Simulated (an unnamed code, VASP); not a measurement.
**One calculation of CsPbCl3, two programs**

```
Cs Pb Cl
1.0
     5.74025    0.00000    0.00000
     0.00000    5.74025    0.00000
     0.00000    0.00000    5.74025
Cs Pb Cl
1 1 3
Direct
  0.00000 0.00000 0.00000
  0.50000 0.50000 0.50000
  0.00000 0.50000 0.50000
  0.50000 0.00000 0.50000
  0.50000 0.50000 0.00000
```

Alike in both runs: task single point; functional PBE; k mesh 6 × 6 × 6; occupations gaussian, width 0.02 eV; no spin polarisation.

```csv
,VASP,unnamed code
version,VASP 6.6.1,unnamed code
potentials or method,"VASP PAW PBE potentials, release 64 (Cs_sv, Pb_d, Cl), cutoff 520 eV","scalar-relativistic, plane waves, PAW"
valence electrons in the cell,44,44
```

The unnamed code gave:

```
gap on the k mesh at the Fermi level (eV) : 2.22
least direct gap on the mesh (eV)         : 2.22
pressure (GPa)                            : -0.1
```

Task: What did VASP give for the same quantities?

Result: gap on the k mesh at the Fermi level (eV): 2.23; least direct gap on the mesh (eV): 2.23; pressure (GPa): -0.1.

The functional is the same, so the differences come from potentials, cutoffs and numerics.

Spin-orbit coupling is off throughout.

How long it took:

|  | VASP | unnamed code |
| --- | --- | --- |
| wall time | not given | 13 s |
| run on | 1 core | 1 thread |
| processor | AMD EPYC 7R43 (Zen 3) | Arm Neoverse V2 |
| launch command | `mpirun -np 1 vasp_std > vasp.out` | `dft run input.yaml --threads 1 --pin off --max-ram 2560MiB --backend cpu --events-out ev --progress --plain --runs-dir out` |

Each time is that of a single run on a shared host, so it is rough. A run may also have computed things that aren't shown. The unnamed code was a development build. These times show the scale of the cost.
